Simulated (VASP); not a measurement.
Set up this calculation in VASP 6.6.1, as the native input.

```
Task                   : single point
Functional             : LDA
Potentials or basis    : VASP PAW LDA potentials, release 64 (C_h, O_h, H_h)
Cutoff                 : 1000 eV
k mesh                 : 2 × 2 × 1
Occupations            : fermi-dirac, width 0.05 eV
Spin                   : no spin polarisation
Dipole correction      : no
Further INCAR settings : LREAL = Auto; ALGO = Normal; EDIFF = 1e-06; NBANDS = 56; NELMDL = -8
```

The structure of H2C18O lies in POSCAR:

```
H2C18O
1.0
    7.3980000000      0.0000000000      0.0000000000
   -3.6990000000      6.4068560000      0.0000000000
    0.0000000000      0.0000000000     11.0000000000
C O H
18 1 2
Direct
   -0.0012932776     -0.0000686199      0.0758225577
    0.2211678021      0.1111979329      0.0757313995
   -0.0005836690      0.3327193316      0.0755842114
    0.2204226837      0.4433071800      0.0757787989
   -0.0016901261      0.6654218146      0.0755434995
    0.2216792788      0.7770994129      0.0756070293
    0.3328651373     -0.0004961358      0.0756630822
    0.5535809349      0.1098095339      0.0755886714
    0.3316318097      0.3319953699      0.0757879343
    0.5547967146      0.4436326637      0.0756291788
    0.3321107321      0.6665729041      0.0756809257
    0.5543956913      0.7777804381      0.0757613854
    0.6648045404     -0.0014113594      0.0757281907
    0.8880175746      0.1102130650      0.0757821294
    0.6651776128      0.3330812525      0.0753795509
    0.8875597352      0.4442626166      0.0751807579
    0.6660473370      0.6660806501      0.0757530569
    0.8868657713      0.7766120954      0.0757715039
    1.0227907570      0.5262181299      0.3564382340
    1.0234532537      0.4042744731      0.3240657111
    0.9990474061      0.5892900508      0.2849949909
```

These files were run (other wordings do the same):

INCAR

```
PREC     = Accurate       # precision mode
ENCUT    = 1000           # plane-wave cutoff, eV
EDIFF    = 1E-6           # SCF threshold, eV
ISMEAR   = -1             # smearing method
SIGMA    = 0.05           # smearing width, eV
LREAL    = Auto         
LASPH    = T              # aspherical terms in the spheres
NELM     = 120            # most SCF steps
ALGO     = Normal         # electronic algorithm
ISIF     = 2              # what is computed and relaxed
LWAVE    = F              # write WAVECAR
LCHARG   = F              # write CHGCAR
NBANDS   = 56             # bands
GGA_COMPAT= F            
NELMDL   = -8
```

KPOINTS

```
Automatic mesh
0
Gamma
  2 2 1
```

Potentials or basis: VASP PAW LDA potentials, release 64 (C_h, O_h, H_h).

Run with:

```console
$ cat potpaw_LDA.64/C_h/POTCAR potpaw_LDA.64/O_h/POTCAR potpaw_LDA.64/H_h/POTCAR > POTCAR
$ mpirun -np 1 vasp_std > vasp.out
```

Results of the run:

```yaml
Largest_force: 0.093 eV/Å
Band_gap_on_the_k_mesh: 0.10 eV
```

Caveat: the k points lie up to 0.49 Å⁻¹ apart; there is no dipole correction, which matters where the two faces differ.

It took 18 min on 1 thread of Intel(R) Xeon(R) Platinum 8175M CPU @ 2.50GHz (Skylake/Cascade Lake) (shared host), peak memory 1 GiB.
